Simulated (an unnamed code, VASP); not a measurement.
# One calculation of SiSnSeS2, two programs

```xyz
5
Lattice="4.7472 0.0000 0.0000 0.0000 4.7472 0.0000 0.0000 0.0000 5.0692" Properties=species:S:1:pos:R:3 pbc="T T T"
Si    2.3736    2.3736    0.0000
Sn    0.0000    0.0000    0.0000
Se    2.3736    2.3736    2.5346
S     2.3736    0.0000    2.5346
S     0.0000    2.3736    2.5346
```

Change from the starting cell: species swapped into the CsHgBrCl2 type (P4/mmm, No. 123).

Alike in both runs: functional PBE; k mesh 3 × 3 × 3; occupations gaussian, width 0.15 eV; no spin polarisation.

The unnamed code relaxed the structure, and its values are those at the end. VASP's run is a single point on that final structure, the one shown.

```csv
,VASP,unnamed code
version,VASP 6.6.1,unnamed code
potentials or method,"VASP PAW PBE potentials, release 64 (Si, Sn_d, Se, S)","scalar-relativistic, plane waves, PAW"
plane-wave cutoff (eV),500,420
valence electrons in the cell,36,46
```

|  | VASP | unnamed code | unnamed code less VASP |
| --- | --- | --- | --- |
| gap on the k mesh at the Fermi level (eV) | none | none | - |
| pressure (GPa) | -0.4 | -0.4 | +0.05 |

A gap of «none» marks a metal or a gap that the smearing closes. With one functional, cell and mesh, what is left measures potentials, basis and numerics. VASP's potentials hold 36 valence electrons a cell and the unnamed code's 46, so a difference there can come from the potentials and not from the codes.

The k mesh is coarse, so the values compare programs but aren't converged.

Time and hardware:

|  | unnamed code | VASP |
| --- | --- | --- |
| wall time | 3.2 s | not given |
| run on | 1 thread | 1 core |
| processor | Intel Xeon 6975P-C (Granite Rapids) | Intel Xeon 8259CL |
| launch command | `dft run input.yaml --threads 1 --pin off --max-ram 2560MiB --backend cpu --events-out ev --progress --plain --runs-dir out` | `mpirun -np 1 vasp_std > vasp.out` |

Each time is that of a single run on a host shared with other jobs, which can slow it. The unnamed code's time covers its whole relaxation, of 3 steps. The unnamed code was a development build.
